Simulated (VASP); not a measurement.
# NbFe2N3 (Amm2) in VASP: single point with PBE

Aim: the single point of NbFe2N3 with PBE.

Program: VASP 6.6.1. These are calculated values, not measurements. Logs are shortened: lines on timing, memory, paths and dates and some standing lists are left out, and cuts for length are marked.

## 1. The cell of the first run

The structure is orthorhombic, space group Amm2 (No. 38). Conventional cell: a = 2.869 Å, b = 8.428 Å, c = 6.674 Å, α = 90.00°, β = 90.00°, γ = 90.00°. Within 2.9 Å of Nb (site symmetry mm2) lie 6 N at 2.15 to 2.24 Å and 4 Fe at 2.74 Å and 2 Nb at 2.87 Å. Within 2.3 Å of Fe (site symmetry m) lie 3 N at 1.72 to 1.87 Å. N (site symmetry mm2) has 2 Fe at 1.72 Å and 2 Nb at 2.24 Å within 2.3 Å. Within 2.3 Å of N (site symmetry m) lie 2 Fe at 1.74 to 1.87 Å and 2 Nb at 2.15 Å.

## 2. Single point, PBE

INCAR reads:

```
PREC = Accurate
ENCUT = 700
EDIFF = 1E-6
ISMEAR = 0
SIGMA = 0.1
LREAL = False
LASPH = True
NELM = 120
ALGO = Normal
ISIF = 2
LWAVE = False
LCHARG = False
GGA = PE
NBANDS = 39
GGA_COMPAT = False
```

KPOINTS reads:

```
regular mesh
0
Gamma
  6 4 4
```

POSCAR reads:

```
NbFe2N3
1.0
    2.8693076567      0.0000000000      0.0000000000
    0.0000000000      4.2139347317      3.3372280816
    0.0000000000     -4.2139347317      3.3372280816
Nb Fe N
1 2 3
Direct
    0.5000000000      0.2243904966      0.2243904966
    0.0000000000      0.2594936073      0.6660825375
    0.0000000000      0.6660825375      0.2594936073
    0.0000000000      0.4815193848      0.4815193848
    0.0000000000      0.3706111293      0.9968720500
    0.0000000000      0.9968720500      0.3706111293
```

Potentials or basis: VASP PAW PBE potentials, release 64 (Nb_sv, Fe_sv, N).

Started as:

```console
$ cat potpaw_PBE.64/Nb_sv/POTCAR potpaw_PBE.64/Fe_sv/POTCAR potpaw_PBE.64/N/POTCAR > POTCAR
$ mpirun -np 1 vasp_std > vasp.out
```

OUTCAR:

```text
PREC = Accurate
   ENCUT = 700
   EDIFF = 1E-6
   ISMEAR = 0
   LREAL = False
   LASPH = True
   NELM = 120
   ISIF = 2
   GGA = PE

 ion  position               nearest neighbor table
   1  0.500  0.224  0.224-   5 2.15   6 2.15   5 2.15   6 2.15   4 2.24   4 2.24   3 2.74   3 2.74
                             2 2.74   2 2.74
   2  0.000  0.259  0.666-   4 1.72   5 1.74   6 1.87   1 2.74   1 2.74
   3  0.000  0.666  0.259-   4 1.72   6 1.74   5 1.87   1 2.74   1 2.74
   4  0.000  0.482  0.482-   2 1.72   3 1.72   1 2.24   1 2.24
   5  0.000  0.371  0.997-   2 1.74   3 1.87   1 2.15   1 2.15
   6  0.000  0.997  0.371-   3 1.74   2 1.87   1 2.15   1 2.15

  LATTYP: Found a base centered orthorhombic cell.
 ALAT       =     6.6744561632
 B/A-ratio  =     1.2627050440
 C/A-ratio  =     0.4298938500

  Lattice vectors:

 A1 = (   0.0000000000,   4.2139347317,   3.3372280816)
 A2 = (   0.0000000000,  -4.2139347317,   3.3372280816)
 A3 = (   2.8693076567,   0.0000000000,   0.0000000000)

Analysis of symmetry for initial positions (statically):
=====================================================================
 Subroutine PRICEL returns:
 Original cell was already a primitive cell.

 Routine SETGRP: Setting up the symmetry group for a
 base centered orthorhombic supercell.

 Subroutine GETGRP returns: Found  4 space group operations
 (whereof  4 operations were pure point group operations)
 out of a pool of  8 trial point group operations.

The static configuration has the point symmetry C_2v.

Analysis of symmetry for dynamics (positions and initial velocities):
=====================================================================
 Subroutine PRICEL returns:
 Original cell was already a primitive cell.

 Routine SETGRP: Setting up the symmetry group for a
 base centered orthorhombic supercell.

 Subroutine GETGRP returns: Found  4 space group operations
 (whereof  4 operations were pure point group operations)
 out of a pool of  8 trial point group operations.

The dynamic configuration has the point symmetry C_2v.

 Subroutine INISYM returns: Found  4 space group operations
 (whereof  4 operations are pure point group operations),
 and found     1 'primitive' translations

----------------------------------------------------------------------------------------

                                     Primitive cell

  volume of cell :      80.7014

  direct lattice vectors                    reciprocal lattice vectors
     2.869307657  0.000000000  0.000000000     0.348516130  0.000000000  0.000000000
     0.000000000  4.213934732  3.337228082     0.000000000  0.118653950  0.149824941
     0.000000000 -4.213934732  3.337228082     0.000000000 -0.118653950  0.149824941

  length of vectors
     2.869307657  5.375345309  5.375345309     0.348516130  0.191118478  0.191118478

  position of ions in fractional coordinates (direct lattice)
     0.500000000  0.224390497  0.224390497
     0.000000000  0.259493607  0.666082538
     0.000000000  0.666082538  0.259493607
     0.000000000  0.481519385  0.481519385
     0.000000000  0.370611129  0.996872050
     0.000000000  0.996872050  0.370611129

  ion indices of the primitive-cell ions
   primitive index   ion index
                 1           1
                 2           2
                 3           3
                 4           4
                 5           5
                 6           6

----------------------------------------------------------------------------------------

 KPOINTS: regular mesh

Automatic generation of k-mesh.
 Grid dimensions read from file:
 generate k-points for:    6    4    4

 Generating k-lattice:

  Cartesian coordinates                     Fractional coordinates (reciprocal lattice)
     0.058086022  0.000000000  0.000000000     0.166666667  0.000000000  0.000000000
     0.000000000  0.029663487  0.037456235     0.000000000  0.250000000  0.000000000
     0.000000000 -0.029663487  0.037456235     0.000000000  0.000000000  0.250000000

  Length of vectors
     0.058086022  0.047779620  0.047779620

  Shift w.r.t. Gamma in fractional coordinates (k-lattice)
     0.000000000  0.000000000  0.000000000

 Subroutine IBZKPT returns following result:
 ===========================================

 Found     28 irreducible k-points:

 Following reciprocal coordinates:
            Coordinates               Weight
  0.000000  0.000000  0.000000      1.000000
  0.166667  0.000000  0.000000      2.000000
  0.333333  0.000000  0.000000      2.000000
  0.500000  0.000000  0.000000      1.000000
  0.000000  0.250000  0.000000      4.000000
  0.166667  0.250000  0.000000      8.000000
[... 16 lines left out ...]
  0.333333 -0.250000  0.250000      4.000000
  0.500000 -0.250000  0.250000      2.000000
 [... further k-points ...]
   k-points           NKPTS =     28   k-points in BZ     NKDIM =     28   number of bands    NBANDS=     39
   number of dos      NEDOS =    301   number of ions     NIONS =      6
   total plane-waves  NPLWV =  64512
   dimension x,y,z NGX =    28 NGY =   48 NGZ =   48
   dimension x,y,z NGXF=    56 NGYF=   96 NGZF=   96
   ions per type =               1   2   3
   NGX,Y,Z   is equivalent  to a cutoff of  16.22, 14.85, 14.85 a.u.
   NGXF,Y,Z  is equivalent  to a cutoff of  32.45, 29.69, 29.69 a.u.
 SYSTEM =  unknown system
   PREC   = accura    normal or accurate (medium, high low for compatibility)
   ISTART =      0    job   : 0-new  1-cont  2-samecut
   ICHARG =      2    charge: 1-file 2-atom 10-const
   ISPIN  =      1    spin polarized calculation?
   LNONCOLLINEAR =      F non collinear calculations
   LSORBIT =      F    spin-orbit coupling
   LASPH  =      T    aspherical Exc in radial PAW
   ENCUT  =  700.0 eV  51.45 Ry    7.17 a.u.   6.19 11.60 11.60*2*pi/ulx,y,z
   NELM   =    120;   NELMIN=  2; NELMDL= -5     # of ELM steps
   EDIFF  = 0.1E-05   stopping-criterion for ELM
   LREAL  =      F    real-space projection
   EDIFFG = 0.1E-04   stopping-criterion for IOM
   NSW    =      0    number of steps for IOM
   IBRION =     -1    ionic relax: 0-MD 1-quasi-New 2-CG
   NFREE  =      0    steps in history (QN), initial steepest desc. (CG)
   ISIF   =      2    stress and relaxation
   ISYM   =      2    0-nonsym 1-usesym 2-fastsym
   POTIM  = 0.5000    time-step for ionic-motion
   TEBEG  =    0.0;   TEEND  =   0.0 temperature during run
   PSTRESS=    0.0 pullay stress
   NELECT =      60.0000    total number of electrons
   NUPDOWN=      -1.0000    fix difference up-down
   EMIN   =  10.00;   EMAX   =-10.00  energy-range for DOS
   EFERMI =   0.00;   METHOD = LEGACY
   ISMEAR =     0;   SIGMA  =   0.10  broadening in eV -4-tet -1-fermi 0-gaus
   EFERMI_NEDOS =   21; number of points for ismear=-14 and -15
   IALGO  =     38    algorithm
   IMIX   =      4    mixing-type and parameters
     AMIX     =   0.40;   BMIX     =  1.00
     AMIX_MAG =   1.60;   BMIX_MAG =  1.00
  volume/ion in A,a.u.               =      13.45        90.77
  Fermi-wavevector in a.u.,A,eV,Ry     =   1.483081  2.802617 29.926427  2.199530
  Thomas-Fermi vector in A             =   2.596787
   LORBIT       =      0    0 simple, 1 ext, 2 COOP (PROOUT), +10 PAW based schemes
   GGA     = PE    functional components
   LHFCALC =     F    Hartree Fock is set to
   AEXX    =    0.0000 exact exchange contribution
   IVDW    =     0    specifies the selected vdW correction
   LEPSILON=     F    determine dielectric tensor
   LRPA    =     F    only Hartree local field effects (RPA)
 non-spin polarized calculation
 Gauss-broadening in eV      SIGMA  =   0.10
  energy-cutoff  :      700.00
  volume of cell :       80.70
 maximum number of plane-waves:      3412
 NGX is ok and might be reduce to    28
   NGX = 13   NGY = 23   NGZ = 23

 number of electron      60.0000027 magnetization

 Free energy of the ion-electron system (eV)
  ---------------------------------------------------
  ext. energy  EPLUGINS =         0.00000000
  ---------------------------------------------------
  free energy    TOTEN  =       -51.97986880 eV

  energy without entropy =      -51.95038015  energy(sigma->0) =      -51.96512447

 E-fermi :   6.5694     XC(G=0): -10.7136

 val. band max:        6.5520783867   @ k =   0.5000   0.2500   0.2500
 cond. band min:       6.5726623394   @ k =   0.3333   0.5000   0.5000
 fundamental gap:      0.0205839527
 Fermi energy:         6.5693847912

 k-point     1 :       0.0000    0.0000    0.0000
  band No.  band energies     occupation
      1     -80.7597      2.00000
      2     -80.7589      2.00000
      3     -48.8702      2.00000
      4     -47.3547      2.00000
      5     -47.3505      2.00000
      6     -46.7691      2.00000
[... 31 lines left out ...]
     38      10.3264      0.00000
     39      11.1004      0.00000

 k-point     2 :       0.1667    0.0000    0.0000
  band No.  band energies     occupation
      1     -80.7586      2.00000
      2     -80.7578      2.00000
      3     -48.8414      2.00000
      4     -47.3534      2.00000
      5     -47.3502      2.00000
      6     -46.7679      2.00000
[... 31 lines left out ...]
     38      10.1294      0.00000
     39      11.5721      0.00000

 k-point     3 :       0.3333    0.0000    0.0000
  band No.  band energies     occupation
      1     -80.7565      2.00000
      2     -80.7557      2.00000
      3     -48.7831      2.00000
      4     -47.3507      2.00000
      5     -47.3498      2.00000
      6     -46.7655      2.00000
[... 31 lines left out ...]
     38      10.4557      0.00000
     39      12.2027      0.00000

 k-point     4 :       0.5000    0.0000    0.0000
  band No.  band energies     occupation
      1     -80.7554      2.00000
      2     -80.7546      2.00000
      3     -48.7536      2.00000
      4     -47.3495      2.00000
      5     -47.3493      2.00000
      6     -46.7643      2.00000
[... 31 lines left out ...]
     38      11.2420      0.00000
     39      12.8061      0.00000
[... 754 lines left out ...]
     38      10.1671      0.00000
     39      11.4792      0.00000

 k-point    23 :       0.3333   -0.2500    0.2500
  band No.  band energies     occupation
      1     -80.7564      2.00000
      2     -80.7558      2.00000
      3     -48.7833      2.00000
      4     -47.3523      2.00000
      5     -47.3478      2.00000
      6     -46.7666      2.00000
[... 31 lines left out ...]
     38      10.3424      0.00000
     39      11.7471      0.00000

 k-point    24 :       0.5000   -0.2500    0.2500
  band No.  band energies     occupation
      1     -80.7553      2.00000
      2     -80.7547      2.00000
      3     -48.7535      2.00000
      4     -47.3522      2.00000
      5     -47.3465      2.00000
      6     -46.7654      2.00000
[... 31 lines left out ...]
     38      10.7898      0.00000
     39      12.7290      0.00000

 [... further k-points ...]
[... 5 lines left out ...]
  --------------------------------------------------------------------------------------
  -------------------------------------------------------------------------------------
  Total        0.0040767     -0.1406200      0.0742996      0.0000000      0.0000000      0.0000000
  in kB        0.0809352     -2.7917525      1.4750820      0.0000000      0.0000000      0.0000000
  external PRESSURE =      -0.4119118 kB  Pullay stress =       0.0000000 kB

 VOLUME and BASIS-vectors are now :
 -----------------------------------------------------------------------------
  energy-cutoff  :      700.00
  volume of cell :       80.70
      direct lattice vectors                 reciprocal lattice vectors
     2.869307657  0.000000000  0.000000000     0.348516130  0.000000000  0.000000000
     0.000000000  4.213934732  3.337228082     0.000000000  0.118653950  0.149824941
     0.000000000 -4.213934732  3.337228082     0.000000000 -0.118653950  0.149824941

 POSITION                                       TOTAL-FORCE (eV/Angst)
 -----------------------------------------------------------------------------------
      1.43465      0.00000      1.49768         0.000000      0.000000     -0.127402
      0.00000     -1.71334      3.08886         0.000000     -0.173024      0.027290
      0.00000      1.71334      3.08886         0.000000      0.173024      0.027290
      0.00000      0.00000      3.21388         0.000000      0.000000      0.039715
      0.00000     -2.63902      4.56360         0.000000      0.059426      0.016553
      0.00000      2.63902      4.56360         0.000000     -0.059426      0.016553
 -----------------------------------------------------------------------------------
    total drift:                               -0.000000     -0.000000      0.001496

  FREE ENERGIE OF THE ION-ELECTRON SYSTEM (eV)
  ---------------------------------------------------
  free  energy   TOTEN  =       -51.9798687974 eV

  energy  without entropy=      -51.9503801457  energy(sigma->0) =      -51.96512447
```

It took 88 s on 1 thread of Intel Xeon 6975P-C (Granite Rapids), shared host; peak memory 0.32 GiB.

Results:

```yaml
Free_energy: -51.9799 eV
Pressure: 0.0 GPa
Largest_force: 0.175 eV/Å
Band_gap_on_the_k_mesh: zero (bands 30 and 31 overlap by 0.67 eV)
```

Forces on the atoms (eV/Å):
```
Nb   0.000  0.000 -0.127
Fe   0.000 -0.173  0.027
Fe   0.000  0.173  0.027
N    0.000  0.000  0.040
N    0.000  0.059  0.017
N    0.000 -0.059  0.017
```

Caveat: the k points lie up to 0.36 Å⁻¹ apart, too coarse for converged energies and pressures of a metal; the run has no spin polarisation. With open d or f shells a metallic result of PBE can be an artefact of self-interaction; +U or a hybrid may open a gap.

The gap in the log of VASP goes by the Fermi energy; the results here count the filled bands.